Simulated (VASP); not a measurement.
Set up this calculation in VASP 6.6.1, as the native input.

```yaml
Task: single point
Functional: r2SCAN
Potentials_or_basis: VASP PAW PBE potentials, release 64 (O, S, Sr_sv)
Cutoff: 520 eV
k_mesh: 6 × 6 × 6
Occupations: gaussian, width 0.01 eV
Spin: no spin polarisation
Dipole_correction: no
Further_INCAR_settings: ALGO = Normal; EDIFF = 1e-06; NBANDS = 24
```

Crystal: Sr2SO.

```
O S Sr
1.0
     1.99073    1.14935    6.58775
    -1.99073    1.14935    6.58775
     0.00000   -2.29869    6.58775
O S Sr
1 1 2
Direct
  0.00000 0.00000 0.00000
  0.50000 0.50000 0.50000
  0.26082 0.26082 0.26082
  0.73918 0.73918 0.73918
```

The input as run:

POSCAR

```
Sr2SO
1.0
    1.9907282366      1.1493474833      6.5877511573
   -1.9907282366      1.1493474833      6.5877511573
    0.0000000000     -2.2986949666      6.5877511573
O S Sr
1 1 2
Direct
    1.0000000000      0.0000000000      0.0000000000
    0.5000000000      0.5000000000      0.5000000000
    0.2608193649      0.2608193649      0.2608193649
    0.7391806351      0.7391806351      0.7391806351
```

INCAR.step1

```
SYSTEM = Sr2SO
ALGO = Normal ; EDIFF = 1E-4
ENCUT = 520 ; GGA = PE
ISMEAR = 0 ; LASPH = .TRUE.
LCHARG = .FALSE. ; LREAL = .FALSE.
LWAVE = .TRUE. ; NBANDS = 24
NELM = 80 ; PREC = Accurate
SIGMA = 0.01
```

INCAR.step2

```
SYSTEM = Sr2SO
ALGO = Normal ; EDIFF = 1E-6
ENCUT = 520 ; ISIF = 2
ISMEAR = 0 ; ISTART = 1
LASPH = .TRUE. ; LCHARG = .FALSE.
LMIXTAU = .TRUE. ; LREAL = .FALSE.
LWAVE = .FALSE. ; METAGGA = R2SCAN
NBANDS = 24 ; NELM = 80
PREC = Accurate ; SIGMA = 0.01
```

KPOINTS

```
k-points
0
G
  6 6 6
  0 0 0
```

Potentials or basis: VASP PAW PBE potentials, release 64 (O, S, Sr_sv).

Launch:

```bash
$ cat potpaw_PBE.64/O/POTCAR potpaw_PBE.64/S/POTCAR potpaw_PBE.64/Sr_sv/POTCAR > POTCAR
$ cp INCAR.step1 INCAR
$ mpirun -np 1 vasp_std > vasp.out
$ cp INCAR.step2 INCAR
$ mpirun -np 1 vasp_std > vasp.out
```

It gave:

```json
{
  "Pressure": "-1.7 GPa",
  "Largest force": "0.073 eV/Å",
  "Band gap on the k mesh": "2.86 eV (least direct gap 3.31 eV)"
}
```

Caveat: the PAW data sets were made with another functional, which shifts forces and pressure a little.

Run time: 7.2 min on 1 thread of Intel(R) Xeon(R) 6975P-C (Granite Rapids) (shared host), peak memory 0.47 GiB.
